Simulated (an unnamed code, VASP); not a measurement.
## Two plane-wave programs on CrGaC6N6

```
CELL_PARAMETERS angstrom
0.00000 5.24078 5.24078
5.24078 0.00000 5.24078
5.24078 5.24078 0.00000
ATOMIC_POSITIONS crystal
Cr 0.00000 0.00000 0.00000
Ga 0.50000 0.50000 0.50000
C 0.80539 0.19461 0.19461
C 0.19461 0.80539 0.19461
C 0.19461 0.19461 0.80539
C 0.19461 0.80539 0.80539
C 0.80539 0.19461 0.80539
C 0.80539 0.80539 0.19461
N 0.69429 0.30571 0.30571
N 0.30571 0.69429 0.30571
N 0.30571 0.30571 0.69429
N 0.30571 0.69429 0.69429
N 0.69429 0.30571 0.69429
N 0.69429 0.69429 0.30571
```

Alike in both runs: task single point; functional PBE; k mesh 2 × 2 × 2; occupations gaussian, width 0.1 eV; collinear spin.

```csv
,VASP,unnamed code
version,VASP 6.6.1,unnamed code
potentials or method,"VASP PAW PBE potentials, release 64 (Cr_pv, Ga_d, C, N)","scalar-relativistic, plane waves, PAW"
plane-wave cutoff (eV),520,420
valence electrons in the cell,79,81
```

VASP gave:

| Item | Value |
| --- | --- |
| gap on the k mesh at the Fermi level (eV) | 1.81 |
| least direct gap on the mesh (eV) | 1.82 |
| pressure (GPa) | 0.5 |
| rms of the force components (eV/Å) | 0.212 |
| net moment per atom (μB) | 0.21 |
| size of the moment on the site where the two differ most (μB) | 2.56 |

Q: What did the unnamed code give for the same quantities?

A: gap on the k mesh at the Fermi level (eV): 1.80; least direct gap on the mesh (eV): 1.81; pressure (GPa): 0.0; rms of the force components (eV/Å): 0.005; net moment per atom (μB): 0.21; size of the moment on the site where the two differ most (μB): 2.14.

Site moments also hang on the region over which each program counts them. Atom by atom the forces differ by 0.216 eV/Å (rms over components). VASP's potentials hold 79 valence electrons a cell and the unnamed code's 81, so a difference there can come from the potentials and not from the codes.

The k mesh is coarse, so the values compare programs but aren't converged. Noted on VASP's run: the standard files for N, O and F lose accuracy on very short bonds.

Run times:

- unnamed code: 8 s of wall time on 1 thread of an AMD EPYC 7R13 (Zen 3), started by `dft run input.yaml --threads 1 --pin off --max-ram 2560MiB --backend cpu --events-out ev --progress --plain --runs-dir out`.

Each time is that of a single run on a shared host, so it is rough. A run may also have computed things that aren't shown. The unnamed code was a development build.
